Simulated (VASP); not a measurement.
Ga2SiS: single point with PBE

The system is Ga2SiS.

```
CELL_PARAMETERS angstrom
3.74625 0.00000 0.00000
0.00000 3.74625 0.00000
0.00000 0.00000 5.19585
ATOMIC_POSITIONS crystal
Ga 0.00000 0.00000 0.50000
Ga 0.50000 0.50000 0.00000
Si 0.50000 0.50000 0.50000
S 0.00000 0.00000 0.00000
```

The cell was generated, and may not be a known phase.

```yaml
Program: VASP 6.6.1
Task: single point
Functional: PBE
Potentials_or_basis: VASP PAW PBE potentials, release 64 (Ga_d, Si, S)
Cutoff: 500 eV
k_mesh: 4 × 4 × 3
Occupations: gaussian, width 0.15 eV
Spin: no spin polarisation
```

```yaml
Pressure: 0.0 GPa
Band_gap_on_the_k_mesh: zero (bands 18 and 19 overlap by 3.58 eV)
```

Stress tensor (GPa, compression positive):
```
-0.12  0.00  0.00
 0.00 -0.12  0.00
 0.00  0.00  0.26
```

Levels at points of the mesh, in eV from the Fermi level:
```tsv
k point	band 16	band 17	band 18	band 19	band 20	band 21
(0.00, 0.00, 0.00)	-3.18	-0.29	0.26	0.26	1.52	3.34
(0.50, 0.00, 0.00)	-2.57	-1.90	0.99	1.13	1.85	3.54
(0.50, 0.50, 0.00)	-3.71	-2.44	-2.44	-2.15	-1.70	3.48
```

Wall time 20 s on 1 thread of Intel Xeon 8481C (shared host), peak memory 0.18 GiB.

Caveat: the k points lie up to 0.42 Å⁻¹ apart, too coarse for converged energies and pressures of a metal.
